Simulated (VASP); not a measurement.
A run of VASP 6.6.1 is set up as follows.

The input INCAR:

```
  ALGO = Normal
  EDIFF = 1E-6
  ENCUT = 600
  GGA = PE
  GGA_COMPAT = False
  ISIF = 2
  ISMEAR = -1
  LASPH = True
  LCHARG = False
  LREAL = False
  LWAVE = False
  NBANDS = 16
  NELM = 120
  PREC = Accurate
  SIGMA = 0.06122561905347299
```

KPOINTS

```
k-points
0
Gamma
  16 16 16
```

Contents of POSCAR:

```
MnO
1.0
    0.0000000000      2.0927243553      2.0927243553
    2.0927243553      0.0000000000      2.0927243553
    2.0927243553      2.0927243553      0.0000000000
Mn O
1 1
Direct
    0.0000000000      0.0000000000      0.0000000000
    0.5000000000      0.5000000000      0.5000000000
```

Potentials or basis: VASP PAW PBE potentials, release 64 (Mn_pv, O).

Run with:

```sh
$ cat potpaw_PBE.64/Mn_pv/POTCAR potpaw_PBE.64/O/POTCAR > POTCAR
$ mpirun -np 1 vasp_std > vasp.out
```

Predict the pressure.

-12.0 GPa.

Estimate the band gap on the k mesh.

zero (an odd number of electrons rules out a gap without spin polarisation).

Caveat: the cell stands under tension; an odd number of electrons without spin polarisation forces a metal; a magnetic or distorted state may lie lower; the run has no spin polarisation; semilocal functionals often make such compounds metallic where correlation or magnetic order opens a gap, which also shifts bond lengths. With open d or f shells a metallic result of PBE can be an artefact of self-interaction; +U or a hybrid may open a gap.

The PBE single point behind this (2 atoms in its input) needed 23 s of wall time on one MPI rank of Intel Xeon 8481C. The host was shared, so the time is rough.
